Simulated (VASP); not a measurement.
LiZn3: single point with LDA

Crystal: LiZn3.

```
CELL_PARAMETERS angstrom
0.00000 2.88550 2.88550
2.88550 0.00000 2.88550
2.88550 2.88550 0.00000
ATOMIC_POSITIONS crystal
Li 0.00000 0.00000 0.00000
Zn 0.25000 0.25000 0.25000
Zn 0.75000 0.75000 0.75000
Zn 0.50000 0.50000 0.50000
```

```yaml
Program: VASP 6.6.1
Task: single point
Functional: LDA
Potentials_or_basis: VASP PAW LDA potentials, release 64 (Li_sv, Zn)
Cutoff: 750 eV
k_mesh: 7 × 7 × 7
Occupations: fermi-dirac, width 0.05 eV
Spin: no spin polarisation
```

| Item | Value |
| --- | --- |
| Pressure | 6.9 GPa |
| Band gap on the k mesh | zero (an odd number of electrons rules out a gap without spin polarisation) |

Levels at points of the mesh, in eV from the Fermi level:
```
           k point  band 16  band 17  band 18  band 19  band 20  band 21  band 22  band 23  band 24  band 25
(0.00, 0.00, 0.00)    -7.17    -7.17     2.95     2.95     2.95     3.83     3.83     3.83     4.20     5.93
```

It took 29 s on 1 thread of Intel Xeon 8481C, on a shared host, peak memory 0.19 GiB.

Caveat: the cell stands under pressure.
